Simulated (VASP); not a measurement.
Os, 2 atoms in the cell. Symmetry: Fd-3m, No. 227, cubic system. Conventional cell: a = 5.341 Å, b = 5.341 Å, c = 5.341 Å, α = 90.00°, β = 90.00°, γ = 90.00°. Within 3.1 Å of Os (site symmetry -43m) lie 4 Os at 2.31 Å. This isn't the form of Os at room conditions, which is hcp.

| Item | Value |
| --- | --- |
| Program | VASP 6.6.1 |
| Task | single point |
| Functional | LDA |
| Potentials or basis | VASP PAW LDA potentials, release 64 (Os) |
| Cutoff | 520 eV |
| k mesh | 15 × 15 × 15 |
| Occupations | gaussian, width 0.05 eV |
| Spin | no spin polarisation |
| Dipole correction | no |
| Further INCAR settings | ALGO = Normal; EDIFF = 1e-06; NBANDS = 15 |

Potentials or basis: VASP PAW LDA potentials, release 64 (Os).

The run is started by

```bash
$ cat potpaw_LDA.64/Os/POTCAR > POTCAR
$ mpirun -np 1 vasp_std > vasp.out
```

Hardware: 1 thread of Intel(R) Xeon(R) Platinum 8259CL CPU @ 2.50GHz (Skylake/Cascade Lake), with other jobs on the host.

Q: Estimate the wall time of this run.

A: It took 46 s on 1 thread of Intel(R) Xeon(R) Platinum 8259CL CPU @ 2.50GHz (Skylake/Cascade Lake) (shared host), peak memory 0.18 GiB. Counts: scf iterations 11, k points 120.
